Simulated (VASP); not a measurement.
# SiTeS in VASP: settings compared

The runs below take SiTeS through single point, with PBE, r2SCAN.

Everything below comes from runs of VASP 6.6.1. Logs are shortened: lines on timing, memory, paths and dates and some standing lists are left out, and cuts for length are marked.

### 1 The cell of the first run

The cell holds a slab with vacuum, 3 atoms: a = 3.524 Å, b = 3.524 Å, c = 29.444 Å, α = 90.00°, β = 90.00°, γ = 120.00°.

### 2 Single point, PBE

INCAR

```
SYSTEM = SiTeS
ALGO = Normal
DIPOL = 0.5 0.5 0.306
EDIFF = 1E-6
ENCUT = 520
GGA = PE
IDIPOL = 3
ISIF = 2
ISMEAR = -1
LASPH = .TRUE.
LCHARG = .TRUE.
LDIPOL = .TRUE.
LELF = .TRUE.
LREAL = .FALSE.
LVACPOTAV = .TRUE.
LVHAR = .TRUE.
LWAVE = .FALSE.
NBANDS = 15
NELM = 80
PREC = Accurate
SIGMA = 0.02
```

KPOINTS

```
k-points
0
G
  12 12 1
  0 0 0
```

POSCAR

```
SiTeS
1.0
    3.5235288724      0.0000000000      0.0000000000
   -1.7617644362      3.0514655145      0.0000000000
    0.0000000000      0.0000000000     29.4439324216
Si S Te
1 1 1
Direct
    0.0000000000      0.0000000000      0.3116800511
    0.3333333333      0.6666666667      0.3539852248
    0.6666666667      0.3333333333      0.2513318023
```

Potentials or basis: VASP PAW PBE potentials, release 64 (Si, S, Te).

The run is started by

```console
> cat potpaw_PBE.64/Si/POTCAR potpaw_PBE.64/S/POTCAR potpaw_PBE.64/Te/POTCAR > POTCAR
> mpirun -np 1 vasp_std > vasp.out
```

OUTCAR:

```text
SYSTEM = SiTeS
   EDIFF = 1E-6
   ENCUT = 520
   GGA = PE
   ISIF = 2
   ISMEAR = -1
   LASPH = .TRUE.
   LREAL = .FALSE.
   NELM = 80
   PREC = Accurate

 ion  position               nearest neighbor table
   1  0.000  0.000  0.312-   2 2.39   2 2.39   2 2.39   3 2.70   3 2.70   3 2.70
   2  0.333  0.667  0.354-   1 2.39   1 2.39   1 2.39
   3  0.667  0.333  0.251-   1 2.70   1 2.70   1 2.70

  LATTYP: Found a hexagonal cell.
 ALAT       =     3.5235288724
 C/A-ratio  =     8.3563760900

  Lattice vectors:

 A1 = (   3.5235288724,   0.0000000000,   0.0000000000)
 A2 = (  -1.7617644362,   3.0514655145,   0.0000000000)
 A3 = (   0.0000000000,   0.0000000000,  29.4439324216)

Analysis of symmetry for initial positions (statically):
=====================================================================
 Subroutine PRICEL returns:
 Original cell was already a primitive cell.

 Routine SETGRP: Setting up the symmetry group for a
 hexagonal supercell.

 Subroutine GETGRP returns: Found  6 space group operations
 (whereof  6 operations were pure point group operations)
 out of a pool of 24 trial point group operations.

The static configuration has the point symmetry C_3v.

Analysis of symmetry for dynamics (positions and initial velocities):
=====================================================================
 Subroutine PRICEL returns:
 Original cell was already a primitive cell.

 Routine SETGRP: Setting up the symmetry group for a
 hexagonal supercell.

 Subroutine GETGRP returns: Found  6 space group operations
 (whereof  6 operations were pure point group operations)
 out of a pool of 24 trial point group operations.

The dynamic configuration has the point symmetry C_3v.

 Subroutine INISYM returns: Found  6 space group operations
 (whereof  6 operations are pure point group operations),
 and found     1 'primitive' translations

----------------------------------------------------------------------------------------

                                     Primitive cell

  volume of cell :     316.5790

  direct lattice vectors                    reciprocal lattice vectors
     3.523528872  0.000000000  0.000000000     0.283806387  0.163855694  0.000000000
    -1.761764436  3.051465514  0.000000000     0.000000000  0.327711388  0.000000000
     0.000000000  0.000000000 29.443932422     0.000000000  0.000000000  0.033962855

  length of vectors
     3.523528872  3.523528872 29.443932422     0.327711388  0.327711388  0.033962855

  position of ions in fractional coordinates (direct lattice)
     0.000000000  0.000000000  0.311680051
     0.333333333  0.666666667  0.353985225
     0.666666667  0.333333333  0.251331802

  ion indices of the primitive-cell ions
   primitive index   ion index
                 1           1
                 2           2
                 3           3

----------------------------------------------------------------------------------------

 KPOINTS: k-points

Automatic generation of k-mesh.
 Grid dimensions read from file:
 generate k-points for:   12   12    1

 Generating k-lattice:

  Cartesian coordinates                     Fractional coordinates (reciprocal lattice)
     0.023650532  0.013654641  0.000000000     0.083333333  0.000000000  0.000000000
     0.000000000  0.027309282  0.000000000     0.000000000  0.083333333  0.000000000
     0.000000000  0.000000000  0.033962855     0.000000000  0.000000000  1.000000000

  Length of vectors
     0.027309282  0.027309282  0.033962855

  Shift w.r.t. Gamma in fractional coordinates (k-lattice)
     0.000000000  0.000000000  0.000000000

 Subroutine IBZKPT returns following result:
 ===========================================

 Found     19 irreducible k-points:

 Following reciprocal coordinates:
            Coordinates               Weight
  0.000000  0.000000  0.000000      1.000000
  0.083333 -0.000000  0.000000      6.000000
  0.166667 -0.000000  0.000000      6.000000
  0.250000 -0.000000  0.000000      6.000000
  0.333333  0.000000  0.000000      6.000000
  0.416667 -0.000000  0.000000      6.000000
[... 11 lines left out ...]
  0.333333  0.250000  0.000000     12.000000
  0.333333  0.333333  0.000000      2.000000
   k-points           NKPTS =     19   k-points in BZ     NKDIM =     19   number of bands    NBANDS=     15
   number of dos      NEDOS =    301   number of ions     NIONS =      3
   total plane-waves  NPLWV = 175616
   dimension x,y,z NGX =    28 NGY =   28 NGZ =  224
   dimension x,y,z NGXF=    56 NGYF=   56 NGZF=  448
   ions per type =               1   1   1
   NGX,Y,Z   is equivalent  to a cutoff of  13.21, 13.21, 12.65 a.u.
   NGXF,Y,Z  is equivalent  to a cutoff of  26.42, 26.42, 25.29 a.u.
 SYSTEM =  SiTeS
   PREC   = accura    normal or accurate (medium, high low for compatibility)
   ISTART =      0    job   : 0-new  1-cont  2-samecut
   ICHARG =      2    charge: 1-file 2-atom 10-const
   ISPIN  =      1    spin polarized calculation?
   LNONCOLLINEAR =      F non collinear calculations
   LSORBIT =      F    spin-orbit coupling
   LASPH  =      T    aspherical Exc in radial PAW
   ENCUT  =  520.0 eV  38.22 Ry    6.18 a.u.   6.55  6.55 54.75*2*pi/ulx,y,z
   NELM   =     80;   NELMIN=  2; NELMDL= -5     # of ELM steps
   EDIFF  = 0.1E-05   stopping-criterion for ELM
   LREAL  =      F    real-space projection
   EDIFFG = 0.1E-04   stopping-criterion for IOM
   NSW    =      0    number of steps for IOM
   IBRION =     -1    ionic relax: 0-MD 1-quasi-New 2-CG
   NFREE  =      0    steps in history (QN), initial steepest desc. (CG)
   ISIF   =      2    stress and relaxation
   ISYM   =      2    0-nonsym 1-usesym 2-fastsym
   POTIM  = 0.5000    time-step for ionic-motion
   TEBEG  =    0.0;   TEEND  =   0.0 temperature during run
   PSTRESS=    0.0 pullay stress
   NELECT =      16.0000    total number of electrons
   NUPDOWN=      -1.0000    fix difference up-down
   EMIN   =  10.00;   EMAX   =-10.00  energy-range for DOS
   EFERMI =   0.00;   METHOD = LEGACY
   ISMEAR =    -1;   SIGMA  =   0.02  broadening in eV -4-tet -1-fermi 0-gaus
   EFERMI_NEDOS =   21; number of points for ismear=-14 and -15
   IALGO  =     38    algorithm
   IMIX   =      4    mixing-type and parameters
     AMIX     =   0.40;   BMIX     =  1.00
     AMIX_MAG =   1.60;   BMIX_MAG =  1.00
  volume/ion in A,a.u.               =     105.53       712.13
  Fermi-wavevector in a.u.,A,eV,Ry     =   0.605277  1.143808  4.984633  0.366360
  Thomas-Fermi vector in A             =   1.658941
   LORBIT       =      0    0 simple, 1 ext, 2 COOP (PROOUT), +10 PAW based schemes
   GGA     = PE    functional components
   LHFCALC =     F    Hartree Fock is set to
   AEXX    =    0.0000 exact exchange contribution
   IVDW    =     0    specifies the selected vdW correction
   LEPSILON=     F    determine dielectric tensor
   LRPA    =     F    only Hartree local field effects (RPA)
 non-spin polarized calculation
  energy-cutoff  :      520.00
  volume of cell :      316.58
 maximum number of plane-waves:      8641
 NGX is ok and might be reduce to    28
   NGX = 13   NGY = 13   NGZ =109

 number of electron      15.9999998 magnetization

 dipolmoment           0.000000      0.000000      0.039320 electrons x Angstroem

 Free energy of the ion-electron system (eV)
  ---------------------------------------------------
  ext. energy  EPLUGINS =         0.00000000
  ---------------------------------------------------
  free energy    TOTEN  =       -13.02103525 eV

  energy without entropy =      -13.01988177  energy(sigma->0) =      -13.02045851

 E-fermi :  -2.3176     XC(G=0):  -2.4418

 val. band max:       -2.3639043326   @ k =   0.4167   0.0833   0.0000
 cond. band min:      -2.2217977690   @ k =   0.3333   0.0000   0.0000
 fundamental gap:      0.1421065635
 Fermi energy:        -2.3176349953

 k-point     1 :       0.0000    0.0000    0.0000
  band No.  band energies     occupation
      1     -17.5568      2.00000
      2     -15.1231      2.00000
      3      -9.0751      2.00000
      4      -4.8579      2.00000
      5      -4.7620      2.00000
      6      -4.7620      2.00000
      7      -1.7807      0.00000
      8      -1.7807      0.00000
      9      -1.4002      0.00000
     10       0.9582      0.00000
     11       1.1619      0.00000
     12       1.1619      0.00000
     13       1.9555      0.00000
     14       2.2803      0.00000
     15       2.3604      0.00000

 k-point     2 :       0.0833   -0.0000    0.0000
  band No.  band energies     occupation
      1     -17.4731      2.00000
      2     -15.0428      2.00000
      3      -9.0380      2.00000
      4      -5.3474      2.00000
      5      -4.9113      2.00000
      6      -4.8088      2.00000
      7      -2.5670      1.99999
      8      -1.8561      0.00000
      9      -0.9145      0.00000
     10       0.8556      0.00000
     11       1.2578      0.00000
     12       1.2902      0.00000
     13       2.2252      0.00000
     14       2.4359      0.00000
     15       2.5526      0.00000

 k-point     3 :       0.1667   -0.0000    0.0000
  band No.  band energies     occupation
      1     -17.2282      2.00000
      2     -14.8091      2.00000
      3      -8.9907      2.00000
      4      -6.4393      2.00000
      5      -5.2633      2.00000
      6      -4.7046      2.00000
      7      -3.9136      2.00000
      8      -2.1082      0.00006
      9      -0.7663      0.00000
     10       0.7669      0.00000
     11       1.6711      0.00000
     12       1.7251      0.00000
     13       2.5316      0.00000
     14       2.6441      0.00000
     15       2.9516      0.00000

 k-point     4 :       0.2500   -0.0000    0.0000
  band No.  band energies     occupation
      1     -16.8444      2.00000
      2     -14.4477      2.00000
      3      -9.2124      2.00000
      4      -7.2882      2.00000
      5      -5.6578      2.00000
      6      -5.3449      2.00000
      7      -4.4205      2.00000
      8      -2.4699      1.99901
      9      -1.4627      0.00000
     10       0.9731      0.00000
     11       2.1085      0.00000
     12       2.1118      0.00000
     13       2.3579      0.00000
     14       3.0676      0.00000
     15       3.3859      0.00000
[... 217 lines left out ...]
 k-point    17 :       0.2500    0.2500    0.0000
  band No.  band energies     occupation
      1     -15.8114      2.00000
      2     -13.4469      2.00000
      3     -10.5418      2.00000
      4      -8.1665      2.00000
      5      -7.2713      2.00000
      6      -6.2588      2.00000
      7      -5.0379      2.00000
      8      -3.8882      2.00000
      9      -1.3213      0.00000
     10       1.0328      0.00000
     11       2.2547      0.00000
     12       2.7727      0.00000
     13       3.4935      0.00000
     14       4.4259      0.00000
     15       4.6117      0.00000

 k-point    18 :       0.3333    0.2500    0.0000
  band No.  band energies     occupation
      1     -15.5574      2.00000
      2     -13.1451      2.00000
      3     -10.9882      2.00000
      4      -8.1770      2.00000
      5      -7.6014      2.00000
      6      -6.7116      2.00000
      7      -4.8331      2.00000
      8      -4.0585      2.00000
      9      -1.6446      0.00000
     10       1.3257      0.00000
     11       2.1900      0.00000
     12       2.6448      0.00000
     13       3.8608      0.00000
     14       4.8948      0.00000
     15       5.5636      0.00000

 k-point    19 :       0.3333    0.3333    0.0000
  band No.  band energies     occupation
      1     -15.4681      2.00000
      2     -12.9820      2.00000
      3     -11.1727      2.00000
      4      -8.0850      2.00000
      5      -7.4300      2.00000
      6      -7.3941      2.00000
      7      -4.7572      2.00000
      8      -4.0853      2.00000
      9      -1.7669      0.00000
     10       1.4815      0.00000
     11       2.3525      0.00000
     12       2.6476      0.00000
     13       4.7352      0.00000
     14       4.8171      0.00000
     15       5.2685      0.00000

------------------------ aborting loop because EDIFF is reached ----------------------------------------

  FORCE on cell =-STRESS in cart. coord.  units (eV):
  Direction    XX          YY          ZZ          XY          YZ          ZX
  --------------------------------------------------------------------------------------
  -------------------------------------------------------------------------------------
  Total       -0.0273435     -0.0273435      0.0056120      0.0000000      0.0000000      0.0000000
  in kB       -0.1383831     -0.1383831      0.0284018      0.0000000      0.0000000      0.0000000
  external PRESSURE =      -0.0827881 kB  Pullay stress =       0.0000000 kB

 VOLUME and BASIS-vectors are now :
 -----------------------------------------------------------------------------
  energy-cutoff  :      520.00
  volume of cell :      316.58
      direct lattice vectors                 reciprocal lattice vectors
     3.523528872  0.000000000  0.000000000     0.283806387  0.163855694  0.000000000
    -1.761764436  3.051465514  0.000000000     0.000000000  0.327711388  0.000000000
     0.000000000  0.000000000 29.443932422     0.000000000  0.000000000  0.033962855

 POSITION                                       TOTAL-FORCE (eV/Angst)
 -----------------------------------------------------------------------------------
      0.00000      0.00000      9.17709        -0.000000      0.000000      0.027336
     -0.00000      2.03431     10.42272         0.000000     -0.000000     -0.010934
      1.76176      1.01716      7.40020        -0.000000      0.000000     -0.016402
 -----------------------------------------------------------------------------------
    total drift:                               -0.000000      0.000000      0.000058

  FREE ENERGIE OF THE ION-ELECTRON SYSTEM (eV)
  ---------------------------------------------------
  free  energy   TOTEN  =       -13.0210352528 eV

  energy  without entropy=      -13.0198817675  energy(sigma->0) =      -13.02045851

 vacuum level on the upper side and lower side of the slab         2.773         2.111
```

Run time: 2.9 min. Hardware: 1 thread of Intel Xeon Platinum 8375C at 2.90GHz (Ice Lake), shared host; peak memory 0.47 GiB.

What came out:

* Free energy: -13.0210 eV
* Largest force: 0.027 eV/Å
* Band gap on the k mesh: zero (bands 8 and 9 overlap by 1.18 eV)

Forces on the atoms (eV/Å):
```
Si   0.000  0.000  0.027
S    0.000  0.000 -0.011
Te   0.000  0.000 -0.016
```

Levels at points of the mesh, in eV from the Fermi level:
| k point | band 4 | band 5 | band 6 | band 7 | band 8 | band 9 | band 10 | band 11 | band 12 | band 13 |
| --- | --- | --- | --- | --- | --- | --- | --- | --- | --- | --- |
| (0.00, 0.00, 0.00) | -2.54 | -2.44 | -2.44 | 0.54 | 0.54 | 0.92 | 3.28 | 3.48 | 3.48 | 4.27 |
| (0.50, 0.00, 0.00) | -6.31 | -3.96 | -3.69 | -2.07 | -0.80 | -0.64 | 2.77 | 3.98 | 4.34 | 4.74 |

Caveat: spin-orbit coupling is left out, which moves the levels of the heavy elements.

### 3 Single point, PBE

This run uses another cell than the first one.

INCAR

```
SYSTEM = SiTeS
PREC = Accurate
ENCUT = 520
EDIFF = 1E-6
ISMEAR = -1
SIGMA = 0.02
LREAL = .False.
LASPH = .True.
NELM = 60
ALGO = Normal
ISIF = 2
LWAVE = .False.
LCHARG = .False.
LDIPOL = .True.
IDIPOL = 3
DIPOL = 0.5 0.5 0.306
GGA = PE
NBANDS = 15
```

KPOINTS

```
Automatic mesh
0
Gamma
  12 12 1
  0 0 0
```

POSCAR

```
SiTeS
1.0
    3.5392659133      0.0000000000      0.0000000000
   -1.7696329567      3.0650941917      0.0000000000
    0.0000000000      0.0000000000     29.4439324216
Si S Te
1 1 1
Direct
    0.0000000000      0.0000000000      0.3106656085
    0.3333333333      0.6666666667      0.3531370916
    0.6666666667      0.3333333333      0.2531943780
```

Potentials or basis: VASP PAW PBE potentials, release 64 (Si, S, Te).

The run is started by

```console
> cat potpaw_PBE.64/Si/POTCAR potpaw_PBE.64/S/POTCAR potpaw_PBE.64/Te/POTCAR > POTCAR
> mpirun -np 1 vasp_std > vasp.out
```

It took 2.5 min on 1 thread of Intel Xeon Platinum 8375C at 2.90GHz (Ice Lake), shared host; peak memory 0.49 GiB.

The run converged. Its results:

```yaml
Free_energy: -13.0015 eV
Largest_force: 0.438 eV/Å
Band_gap_on_the_k_mesh: zero (bands 8 and 9 overlap by 0.86 eV)
```

Forces in eV/Å, atoms in the order of the input:
```
Si   0.000  0.000  0.320
S    0.000  0.000  0.118
Te   0.000  0.000 -0.438
```

Levels at points of the mesh, in eV from the Fermi level:
```
           k point  band 5  band 6  band 7  band 8  band 9  band 10  band 11  band 12
(0.00, 0.00, 0.00)   -2.37   -2.32    0.29    0.29    0.96     3.38     3.52     3.52
(0.50, 0.00, 0.00)   -3.94   -3.55   -1.92   -0.91   -0.58     2.99     3.98     4.60
```

Caveat: spin-orbit coupling is left out, which moves the levels of the heavy elements.

(Continued in part 2 of 2.)

The gap in the log of VASP goes by the Fermi energy; the results here count the filled bands.